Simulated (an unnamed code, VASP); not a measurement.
**Two plane-wave programs on SnGe3Te4**

```
CELL_PARAMETERS angstrom
4.30472 2.48533 3.73375
-4.30472 2.48533 3.73375
0.00000 -4.97067 3.73375
ATOMIC_POSITIONS crystal
Sn 0.50867 0.50867 0.50867
Ge 0.98927 0.49024 0.98927
Ge 0.49024 0.98927 0.98927
Ge 0.98927 0.98927 0.49024
Te 0.52933 0.02072 0.52933
Te 0.02072 0.52933 0.52933
Te 0.02719 0.02719 0.02719
Te 0.52933 0.52933 0.02072
```

Alike in both runs: functional PBE; k mesh 6 × 6 × 6; occupations gaussian, width 0.02 eV; no spin polarisation.

The unnamed code relaxed the structure, and its values are those at the end. VASP's run is a single point on that final structure, the one shown.

|  | VASP | unnamed code |
| --- | --- | --- |
| version | VASP 6.6.1 | unnamed code |
| potentials or method | VASP PAW PBE potentials, release 64 (Sn_d, Ge_d, Te) | scalar-relativistic, plane waves, PAW |
| plane-wave cutoff (eV) | 520 | 420 |
| valence electrons in the cell | 80 | 120 |

```csv
,VASP,unnamed code,unnamed code less VASP
gap on the k mesh at the Fermi level (eV),0.14,0.14,-0.001
least direct gap on the mesh (eV),0.14,0.14,-0.001
pressure (GPa),0.0,0.0,0.00
rms of the force components (eV/Å),0.006,0.002,-0.0039
```

VASP's potentials hold 80 valence electrons a cell and the unnamed code's 120, so a difference there can come from the potentials and not from the codes.

Neither program's run includes spin-orbit coupling.

Run times:

- unnamed code: 30 s of wall time on 4 threads of an Arm Neoverse V2, started by `dft run input.yaml --threads 4 --pin off --max-ram 8192MiB --backend cpu --events-out ev --progress --plain --runs-dir out`.

Each time is that of a single run on a host shared with other jobs, which can slow it. The unnamed code's time covers its whole relaxation, of 2 steps. The unnamed code was a development build. These times show the scale of the cost.
